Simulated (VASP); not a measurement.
Input of a VASP 6.6.1 run:

Contents of INCAR:

```
SYSTEM = TiSi
  ALGO = Normal
  EDIFF = 1E-6
  ENCUT = 500
  GGA = PS
  GGA_COMPAT = .FALSE.
  ISIF = 2
  ISMEAR = 0
  LASPH = .TRUE.
  LCHARG = .TRUE.
  LELF = .TRUE.
  LREAL = .FALSE.
  LVHAR = .TRUE.
  LWAVE = .FALSE.
  NBANDS = 24
  NELM = 120
  PREC = Accurate
  SIGMA = 0.15
```

The input KPOINTS:

```
k-points
0
G
  10 10 8
  0 0 0
```

Contents of POSCAR:

```
TiSi
1.0
   -3.6053394504      0.0000000000      0.0000000000
    0.0000000000      0.0000000000      3.7927044821
    0.0000000000      4.1325752560      0.0000000000
Ti Si
2 2
Direct
    0.0000688559     -0.0000395197      0.5001470717
    0.4999502365      0.0000496527      0.0002252464
    0.5000853076      0.4999704096      0.4999950636
    0.9998956000      0.5000194573     -0.0003673818
```

Potentials or basis: VASP PAW PBE potentials, release 64 (Ti_sv, Si).

Command:

```bash
$ cat potpaw_PBE.64/Ti_sv/POTCAR potpaw_PBE.64/Si/POTCAR > POTCAR
$ mpirun -np 1 vasp_std > vasp.out
```

Estimate the largest force.

0.006 eV/Å.

Estimate the pressure.

0.0 GPa.

Stress tensor (GPa, compression positive):
```
 0.33  0.00  0.00
 0.00 -0.38  0.00
 0.00  0.00  0.10
```

Caveat: the PAW data sets were made with another functional, which shifts forces and pressure a little.

The PBEsol single point behind this (4 atoms in its input) took 5.3 min of wall time on one MPI rank of virtual AMD Turin. The host was shared with other jobs.
